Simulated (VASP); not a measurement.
## Hf2CO2: single point with PBEsol+D3(BJ)

System: Hf2CO2, a slab with vacuum.

```
O Hf C
1.0
     3.23034    0.00000    0.00000
    -1.61517    2.79756    0.00000
     0.00000    0.00000   25.90000
O Hf C
2 2 1
Direct
  0.00000 0.00000 0.52423
  0.33333 0.66667 0.70134
  0.33333 0.66667 0.55990
  0.00000 0.00000 0.66530
  0.66667 0.33333 0.61260
```

```
Program             : VASP 6.6.1
Task                : single point
Functional          : PBEsol
Dispersion          : D3(BJ)
Potentials or basis : VASP PAW PBE potentials, release 64 (O, Hf_pv, C)
Cutoff              : 520 eV
k mesh              : 12 × 12 × 1
Occupations         : gaussian, width 0.04 eV
Spin                : no spin polarisation
```

```json
{
 "Largest force": "0.175 eV/Å",
 "Band gap on the k mesh": "0.95 eV (least direct gap 2.09 eV)",
 "Dispersion energy per atom": "-0.167 eV"
}
```

Forces on the atoms (eV/Å):
```
O    0.000  0.000  0.032
O    0.000  0.000 -0.175
Hf   0.000  0.000 -0.012
Hf   0.000  0.000  0.143
C    0.000  0.000  0.011
```

Levels at points of the mesh, in eV from the valence-band top:
```
           k point  band 16  band 17  band 18  band 19  band 20  band 21
(0.00, 0.00, 0.00)    -1.47     0.00     0.00     2.27     2.27     2.62
(0.50, 0.00, 0.00)    -3.14    -1.52    -1.14     0.95     3.59     4.85
```

Wall time 4.9 min on 1 thread of Intel(R) Xeon(R) Processor (Emerald Rapids), on a shared host, peak memory 0.39 GiB.

Caveat: the PAW data sets were made with another functional, which shifts forces and pressure a little; spin-orbit coupling is left out, which moves the levels of the heavy elements.
